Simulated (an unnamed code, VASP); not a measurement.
**Two plane-wave programs on GaSb**

```
Ga Sb
1.0
     4.00469    0.00000    0.00000
    -2.00235    3.46816    0.00000
     0.00000    0.00000    7.07764
Ga Sb
2 2
Direct
  0.00000 0.00000 0.00000
  0.00000 0.00000 0.50000
  0.33333 0.66667 0.75000
  0.66667 0.33333 0.25000
```

Alike in both runs: functional PBE; k mesh 6 × 6 × 4; occupations gaussian, width 0.1 eV; no spin polarisation.

The unnamed code relaxed the structure, and its values are those at the end. VASP's run is a single point on that final structure, the one shown.

|  | VASP | unnamed code |
| --- | --- | --- |
| version | VASP 6.6.1 | unnamed code |
| potentials or method | VASP PAW PBE potentials, release 64 (Ga_d, Sb) | scalar-relativistic, plane waves, PAW |
| plane-wave cutoff (eV) | 520 | 420 |
| valence electrons in the cell | 36 | 56 |

```tsv
	VASP	unnamed code	unnamed code less VASP
gap on the k mesh at the Fermi level (eV)	none	none	-
pressure (GPa)	0.0	0.0	-0.02
```

A gap of «none» marks a metal or a gap that the smearing closes. VASP's potentials hold 36 valence electrons a cell and the unnamed code's 56, so a difference there can come from the potentials and not from the codes.

Neither program's run includes spin-orbit coupling.

Time and hardware:

|  | unnamed code | VASP |
| --- | --- | --- |
| wall time | 22 s | not given |
| run on | 1 thread | 1 core |
| processor | Arm Neoverse V2 | AMD EPYC 9R45 (Zen 5) |
| launch command | `dft run input.yaml --threads 1 --pin off --max-ram 2048MiB --backend cpu --events-out ev --progress --plain --runs-dir out` | `mpirun -np 1 vasp_std > vasp.out` |

Each run was timed once on a host shared with other jobs, which can slow it. The unnamed code's time covers its whole relaxation, of 6 steps. The unnamed code was a development build. These times show the scale of the cost.
